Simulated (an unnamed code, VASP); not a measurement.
## Hg: VASP beside the unnamed code

The input INCAR:

```
PREC = Accurate
ENCUT = 550
EDIFF = 1E-6
ISMEAR = 0
SIGMA = 0.15
LREAL = False
LASPH = True
NELM = 120
ALGO = Normal
ISIF = 2
LWAVE = False
LCHARG = True
GGA = PS
IVDW = 12
LELF = True
LVHAR = True
NBANDS = 27
GGA_COMPAT = False
```

The input KPOINTS:

```
regular mesh
0
Gamma
  18 18 10
```

Contents of POSCAR:

```
Hg
1.0
    3.0358000000      0.0000000000      0.0000000000
   -1.5179000000      2.6290799208      0.0000000000
    0.0000000000      0.0000000000      5.6014000000
Hg
2
Direct
    0.6666666667      0.3333333333      0.7500000000
    0.3333333333      0.6666666667      0.2500000000
```

Input for the unnamed code:

```yaml
crystal:
  lattice:
    - [3.0358, 0.0, 0.0]
    - [-1.5179, 2.6290799208, 0.0]
    - [0.0, 0.0, 5.6014]
  atoms:
    - { symbol: Hg, position: [0.6666666667, 0.3333333333, 0.75] }
    - { symbol: Hg, position: [0.3333333333, 0.6666666667, 0.25] }
basis:
  ecutwfc: 420
kpoints:
  mp_grid: { grid: [18, 18, 10] }
hamiltonian:
  xc: pbesol
  dispersion: d3bj
scf:
  occupations: { method: gaussian, width: 0.15 }
output:
  forces: true
  stress: true
  eigenvalues: true
```

Alike in both runs: task single point; functional PBEsol; dispersion D3(BJ); k mesh 18 × 18 × 10; occupations gaussian, width 0.15 eV; no spin polarisation.

|  | VASP | unnamed code |
| --- | --- | --- |
| version | VASP 6.6.1 | unnamed code |
| potentials or method | VASP PAW PBE potentials, release 64 (Hg_sv_GW) | scalar-relativistic, plane waves, PAW |
| plane-wave cutoff (eV) | 550 | 420 |
| valence electrons in the cell | 40 | 40 |

|  | VASP | unnamed code | unnamed code less VASP |
| --- | --- | --- | --- |
| gap on the k mesh at the Fermi level (eV) | none | none | - |
| pressure (GPa) | -1.4 | -1.1 | +0.24 |
| traceless stress, the component that is largest in VASP (GPa) | -1.27 | -1.20 | +0.074 |

VASP's potentials were made for PBE, not for PBEsol. A gap of «none» marks a metal or a gap that the smearing closes.

Spin-orbit coupling is off throughout.

How long it took:

|  | VASP | unnamed code |
| --- | --- | --- |
| wall time | not given | 3 s |
| run on | 1 core | 1 thread |
| processor | Intel Xeon Platinum 8488C (Sapphire Rapids) | AMD EPYC 9R45 (Zen 5) |
| launch command | `mpirun -np 1 vasp_std > vasp.out` | `dft run input.yaml --threads 1 --pin off --max-ram 2048MiB --backend cpu --events-out ev --progress --plain --runs-dir out` |

Each run was timed once on a shared host, so it is rough. A time includes anything else that the run computed. The unnamed code was a development build. These times show the scale of the cost.
